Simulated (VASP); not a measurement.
Set up this calculation in VASP 6.6.1, as the native input.

```yaml
Task: relaxation of cell and atoms
Functional: PBEsol
Potentials_or_basis: VASP PAW PBE potentials, release 64 (Zn)
Cutoff: 500 eV
k_mesh: 20 × 20 × 20
Occupations: fermi-dirac, width 0.08 eV
Spin: no spin polarisation
Target_pressure: 190 GPa
Dipole_correction: no
Further_INCAR_settings: ALGO = Normal; EDIFF = 1e-07; IBRION = 2; EDIFFG = -0.005; NSW = 32; ISIF = 3
```

The structure of Zn lies in POSCAR:

```
Zn
1.0
    0.0000000000      1.5996608991      1.5996608991
    1.5996608991      0.0000000000      1.5996608991
    1.5996608991      1.5996608991      0.0000000000
Zn
1
Direct
    0.0000000000      0.0000000000      0.0000000000
```

This isn't the form of Zn at room conditions, which is hcp.

One way to write it, as run:

INCAR

```
ALGO = Normal ; EDIFF = 1E-7
EDIFFG = -0.005 ; ENCUT = 500
GGA = PS ; GGA_COMPAT = False
IBRION = 2 ; ISIF = 3
ISMEAR = -1 ; LASPH = True
LCHARG = False ; LREAL = False
LWAVE = False ; NELM = 120
NELMIN = 4 ; NSW = 32
PREC = Accurate ; PSTRESS = 1900.0
SIGMA = 0.08
```

KPOINTS

```
k-points
0
Gamma
  20 20 20
```

Potentials or basis: VASP PAW PBE potentials, release 64 (Zn).

Launch:

```sh
$ cat potpaw_PBE.64/Zn/POTCAR > POTCAR
$ mpirun -np 1 vasp_std > vasp.out
```

Results of the run:

The relaxed volume is 8.23 Å³/atom and the relaxed cell is a = 2.266 Å, b = 2.266 Å, c = 2.266 Å, α = 60.00°, β = 60.00°, γ = 60.00°. The space group after relaxing (to 0.1 Å) is Fm-3m (No. 225), the energy change on relaxing (the run minimises the enthalpy) is -48.9 meV/atom and the ionic steps are 3. The pressure after relaxing is 190.0 GPa and the band gap on the k mesh is zero (bands 6 and 7 overlap by 2.72 eV).

Caveat: the cell is relaxed towards a set pressure, so the run minimises the enthalpy, not the energy; the PAW data sets were made with another functional, which shifts forces and pressure a little.

It took 14 s on 1 thread of Intel Xeon 8481C, on a shared host, peak memory 0.13 GiB.
